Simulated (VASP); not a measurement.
# Ac2C (P-3m1) in VASP: relaxation of shape and atoms at fixed volume with PBEsol

Aim: the relaxation of shape and atoms at fixed volume of Ac2C with PBEsol.

Program: VASP 6.6.1. These are calculated values, not measurements. Logs are shortened: lines on timing, memory, paths and dates and some standing lists are left out, and cuts for length are marked.

## (1) The cell of the first run

It takes space group P-3m1 (No. 164, trigonal). The conventional cell has a = 3.858 Å, b = 3.858 Å, c = 7.017 Å, α = 90.00°, β = 90.00°, γ = 120.00°. Ac (site symmetry 3m) has 3 C at 2.69 Å within 3.5 Å. Within 3.5 Å of C (site symmetry -3m) lie 6 Ac at 2.69 Å.

## (2) Relaxation of shape and atoms at fixed volume, PBEsol (30.16 Å³/atom)

The input, INCAR:

```
PREC = Accurate
ENCUT = 600
EDIFF = 1E-6
ISMEAR = 0
SIGMA = 0.05
LREAL = False
LASPH = True
NELM = 100
ALGO = Normal
ISIF = 4
LWAVE = False
LCHARG = False
GGA = PS
IBRION = 2
NSW = 60
EDIFFG = -0.01
```

The input, KPOINTS:

```
regular mesh
0
Gamma
  10 10 6
```

The input, POSCAR:

```
Ac2C
1.0
    3.8582876869     -0.0000000001      0.0000000000
   -1.9291438434      3.3413751520      0.0000000000
    0.0000000000      0.0000000000      7.0174432954
Ac C
2 1
Direct
    0.3333333333      0.6666666667      0.2141258826
    0.6666666667      0.3333333333      0.7858741174
    0.0000000000      0.0000000000      0.0000000000
```

Potentials or basis: VASP PAW PBE potentials, release 64 (Ac, C).

Run with:

```console
cat potpaw_PBE.64/Ac/POTCAR potpaw_PBE.64/C/POTCAR > POTCAR
mpirun -np 1 vasp_std > vasp.out
```

OUTCAR:

```text
PREC = Accurate
   ENCUT = 600
   EDIFF = 1E-6
   ISMEAR = 0
   LREAL = False
   LASPH = True
   NELM = 100
   ISIF = 4
   GGA = PS
   IBRION = 2
   NSW = 60
   EDIFFG = -0.01

 ion  position               nearest neighbor table
   1  0.333  0.667  0.214-   3 2.69   3 2.69   3 2.69
   2  0.667  0.333  0.786-   3 2.69   3 2.69   3 2.69
   3  0.000  0.000  0.000-   1 2.69   2 2.69   2 2.69   1 2.69   2 2.69   1 2.69

  LATTYP: Found a hexagonal cell.
 ALAT       =     3.8582876869
 C/A-ratio  =     1.8187973176

  Lattice vectors:

 A1 = (   3.8582876869,  -0.0000000001,   0.0000000000)
 A2 = (  -1.9291438434,   3.3413751520,   0.0000000000)
 A3 = (   0.0000000000,   0.0000000000,   7.0174432954)

Analysis of symmetry for initial positions (statically):
=====================================================================
 Subroutine PRICEL returns:
 Original cell was already a primitive cell.

 Routine SETGRP: Setting up the symmetry group for a
 hexagonal supercell.

 Subroutine GETGRP returns: Found 12 space group operations
 (whereof 12 operations were pure point group operations)
 out of a pool of 24 trial point group operations.

The static configuration has the point symmetry D_3d.

Analysis of symmetry for dynamics (positions and initial velocities):
=====================================================================
 Subroutine PRICEL returns:
 Original cell was already a primitive cell.

 Routine SETGRP: Setting up the symmetry group for a
 hexagonal supercell.

 Subroutine GETGRP returns: Found 12 space group operations
 (whereof 12 operations were pure point group operations)
 out of a pool of 24 trial point group operations.

The dynamic configuration has the point symmetry D_3d.

 Subroutine INISYM returns: Found 12 space group operations
 (whereof 12 operations are pure point group operations),
 and found     1 'primitive' translations

----------------------------------------------------------------------------------------

                                     Primitive cell

  volume of cell :      90.4688

  direct lattice vectors                    reciprocal lattice vectors
     3.858287687 -0.000000000  0.000000000     0.259182332  0.149638989  0.000000000
    -1.929143843  3.341375152  0.000000000     0.000000000  0.299277978  0.000000000
     0.000000000  0.000000000  7.017443295     0.000000000  0.000000000  0.142502042

  length of vectors
     3.858287687  3.858287687  7.017443295     0.299277978  0.299277978  0.142502042
[... 89 lines left out ...]
   ISIF   =      4    stress and relaxation
   ISYM   =      2    0-nonsym 1-usesym 2-fastsym
   POTIM  = 0.5000    time-step for ionic-motion
   TEBEG  =    0.0;   TEEND  =   0.0 temperature during run
   PSTRESS=    0.0 pullay stress
   NELECT =      26.0000    total number of electrons
   NUPDOWN=      -1.0000    fix difference up-down
   EMIN   =  10.00;   EMAX   =-10.00  energy-range for DOS
[... 5 lines left out ...]
     AMIX     =   0.40;   BMIX     =  1.00
     AMIX_MAG =   1.60;   BMIX_MAG =  1.00
  volume/ion in A,a.u.               =      30.16       203.50
  Fermi-wavevector in a.u.,A,eV,Ry     =   1.080355  2.041574 15.880261  1.167166
  Thomas-Fermi vector in A             =   2.216344
   LORBIT       =      0    0 simple, 1 ext, 2 COOP (PROOUT), +10 PAW based schemes
   GGA     = PS    functional components
   LHFCALC =     F    Hartree Fock is set to
   AEXX    =    0.0000 exact exchange contribution
   IVDW    =     0    specifies the selected vdW correction
   LEPSILON=     F    determine dielectric tensor
   LRPA    =     F    only Hartree local field effects (RPA)
 conjugate gradient relaxation of ions
 non-spin polarized calculation
 Gauss-broadening in eV      SIGMA  =   0.05
  energy-cutoff  :      600.00
  volume of cell :       90.47
 maximum number of plane-waves:      3088
 NGX is ok and might be reduce to    32
   NGX = 15   NGY = 15   NGZ = 29

--------------------------------------- Ionic step        1  -------------------------------------------

 number of electron      26.0000000 magnetization

 Free energy of the ion-electron system (eV)
  ---------------------------------------------------
  ext. energy  EPLUGINS =         0.00000000
  ---------------------------------------------------
  free energy    TOTEN  =       -18.48194849 eV

  energy without entropy =      -18.48045696  energy(sigma->0) =      -18.48120272

------------------------ aborting loop because EDIFF is reached ----------------------------------------

  FORCE on cell =-STRESS in cart. coord.  units (eV):
  Direction    XX          YY          ZZ          XY          YZ          ZX
  --------------------------------------------------------------------------------------
  -------------------------------------------------------------------------------------
  Total       -0.2186184     -0.2186184     -0.2248087      0.0000000      0.0000000      0.0000000
  in kB       -3.8716723     -3.8716723     -3.9813005      0.0000000      0.0000000      0.0000000
  external PRESSURE =      -3.9082150 kB  Pullay stress =       0.0000000 kB
[... 135 lines left out ...]
--------------------------------------- Ionic step        5  -------------------------------------------

 number of electron      25.9999999 magnetization

 Free energy of the ion-electron system (eV)
  ---------------------------------------------------
  ext. energy  EPLUGINS =         0.00000000
  ---------------------------------------------------
  free energy    TOTEN  =       -18.48223273 eV

  energy without entropy =      -18.48073262  energy(sigma->0) =      -18.48148267

 E-fermi :   6.3498     XC(G=0):  -9.8647

 val. band max:        6.3185078795   @ k =   0.4000   0.2000   0.3333
 cond. band min:       6.3534399461   @ k =   0.3000   0.3000   0.1667
 fundamental gap:      0.0349320666
 Fermi energy:         6.3497783645

 k-point     1 :       0.0000    0.0000    0.0000
  band No.  band energies     occupation
      1     -28.5620      2.00000
      2     -28.4478      2.00000
      3      -9.4533      2.00000
      4      -7.8073      2.00000
      5      -7.7891      2.00000
      6      -7.7891      2.00000
[... 457 lines left out ...]
      4      -9.2026      2.00000
      5      -8.3883      2.00000
      6      -8.2551      2.00000
[... 9 lines left out ...]
     16       8.5692      0.00000
     17       9.7197      0.00000

 [... further k-points ...]

------------------------ aborting loop because EDIFF is reached ----------------------------------------

  FORCE on cell =-STRESS in cart. coord.  units (eV):
  Direction    XX          YY          ZZ          XY          YZ          ZX
  --------------------------------------------------------------------------------------
  -------------------------------------------------------------------------------------
  Total       -0.2908357     -0.2908357     -0.3264382      0.0000000      0.0000000     -0.0000000
  in kB       -5.1506195     -5.1506195     -5.7811312      0.0000000      0.0000000     -0.0000000
  external PRESSURE =      -5.3607901 kB  Pullay stress =       0.0000000 kB
[... 18 lines left out ...]
  FREE ENERGIE OF THE ION-ELECTRON SYSTEM (eV)
  ---------------------------------------------------
  free  energy   TOTEN  =       -18.4822327264 eV

  energy  without entropy=      -18.4807326214  energy(sigma->0) =      -18.48148267

 reached required accuracy - stopping structural energy minimisation
```

OSZICAR:

```text
N       E                     dE             d eps       ncg     rms          rms(c)
DAV:   1     0.293370935011E+03    0.29337E+03   -0.11461E+04  2448   0.155E+03
DAV:   2     0.156999643320E+02   -0.27767E+03   -0.27447E+03  3448   0.396E+02
[... 32 lines left out ...]
   4 F= -.18482170E+02 E0= -.18481403E+02  d E =-.221413E-03
       N       E                     dE             d eps       ncg     rms          rms(c)
DAV:   1    -0.184824590687E+02   -0.28884E-03   -0.15227E-02  2630   0.933E-01    0.700E-02
DAV:   2    -0.184822787978E+02    0.18027E-03   -0.10378E-03  3204   0.242E-01    0.321E-02
DAV:   3    -0.184822345412E+02    0.44257E-04   -0.16499E-04  3857   0.930E-02    0.139E-02
DAV:   4    -0.184822326411E+02    0.19001E-05   -0.11893E-05  3737   0.248E-02    0.760E-03
DAV:   5    -0.184822327264E+02   -0.85295E-07   -0.14982E-06  1707   0.960E-03
   5 F= -.18482233E+02 E0= -.18481483E+02  d E =-.628196E-04
```

Run time: 5.2 min. Hardware: 1 thread of Intel Xeon 6975P-C (Granite Rapids), shared host; peak memory 0.35 GiB.

Results:

```yaml
Free_energy: -18.4822 eV
Energy_gained_by_relaxing: 0.1 meV/atom
Ionic_steps: 5
Pressure_after_relaxing: -0.5 GPa
Band_gap_on_the_k_mesh: zero (bands 13 and 14 overlap by 0.70 eV)
```

The path:
| step | energy change (eV) | largest force (eV/Å) | pressure (GPa) | volume (Å³) |
| --- | --- | --- | --- | --- |
| 1 | 0.0000 | 0.0520 | -0.39 | 90.47 |
| 2 | -0.0002 | 0.0222 | -0.46 | 90.47 |
| 3 | -0.0002 | 0.0227 | -0.57 | 90.47 |
| 4 | -0.0002 | 0.0032 | -0.51 | 90.47 |
| 5 | -0.0003 | 0.0015 | -0.54 | 90.47 |

Final structure:
```xyz
3
Lattice="3.8605 0.0000 0.0000 -1.9303 3.3433 0.0000 0.0000 0.0000 7.0092" Properties=species:S:1:pos:R:3 pbc="T T T"
Ac    0.0000    2.2289    1.5060
Ac    1.9303    1.1144    5.5032
C     3.8605    0.0000    0.0000
```

Levels at points of the mesh, in eV from the Fermi level:
```csv
k point,band 10,band 11,band 12,band 13,band 14,band 15,band 16,band 17
"(0.00, 0.00, 0.00)",-3.53,-1.84,-1.76,-1.76,1.05,1.51,2.14,2.14
"(0.50, 0.00, 0.00)",-2.93,-1.39,-1.22,-1.08,0.57,1.11,2.53,2.77
"(0.00, 0.00, 0.50)",-3.78,-1.79,-1.79,-0.79,-0.34,1.93,1.93,1.93
"(0.50, 0.00, 0.50)",-2.88,-1.77,-1.29,-0.63,0.29,1.14,1.95,3.67
```

Caveat: the PAW data sets were made with another functional, which shifts forces and pressure a little; spin-orbit coupling is left out, which moves the levels of the heavy elements.

The gap in the log of VASP goes by the Fermi energy; the results here count the filled bands.